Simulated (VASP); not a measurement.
Here is a VASP 6.6.1 calculation.

The input INCAR:

```
SYSTEM = PtICl
ALGO = Normal
EDIFF = 1E-7
EDIFFG = -0.08
ENCUT = 600
GGA = PE
IBRION = 2
ISIF = 3
ISMEAR = 0
LASPH = .TRUE.
LCHARG = .FALSE.
LREAL = .FALSE.
LWAVE = .FALSE.
NELM = 100
NSW = 36
PREC = Accurate
SIGMA = 0.15
```

The input KPOINTS:

```
k-points
0
G
  4 4 2
  0 0 0
```

File POSCAR:

```
PtICl
1.0
    4.3267879800      0.0000000000      0.0000000000
   -2.1633939900      3.7471083000      0.0000000000
    0.0000000000      0.0000000000      6.6608395800
Pt I Cl
1 1 1
Direct
    0.3333333300      0.6666666700      0.7460324600
    0.0000000000      0.0000000000      0.1017845200
    0.3333333300      0.6666666700      0.3600296200
```

Potentials or basis: VASP PAW PBE potentials, release 64 (Pt, I, Cl).

Command:

```sh
$ cat potpaw_PBE.64/Pt/POTCAR potpaw_PBE.64/I/POTCAR potpaw_PBE.64/Cl/POTCAR > POTCAR
$ mpirun -np 1 vasp_std > vasp.out
```

**Question.** Predict the relaxed volume.

**Answer.** 30.05 Å³/atom.

**Question.** Estimate the space group after relaxing (to 0.05 Å).

**Answer.** P3m1 (No. 156).

**Question.** What does it give for the relaxed cell?

**Answer.** a = 4.521 Å, b = 4.521 Å, c = 5.092 Å, α = 90.00°, β = 90.00°, γ = 120.00°.

Final structure:
```
Pt I Cl
1.0
     4.52148    0.00000    0.00000
    -2.26074    3.91571    0.00000
     0.00000    0.00000    5.09178
Pt I Cl
1 1 1
Direct
  0.33333 0.66667 0.86601
  0.00000 0.00000 0.95275
  0.33333 0.66667 0.38908
```

Caveat: the k points lie up to 0.62 Å⁻¹ apart in the final cell; the volume moved by over 15 % at a fixed basis, so the end points are rough.

Cost: the PBE cell relaxation behind this (3 atoms in its input) took 12 min on one MPI rank of Intel Xeon 8259CL. The host was shared with other jobs.
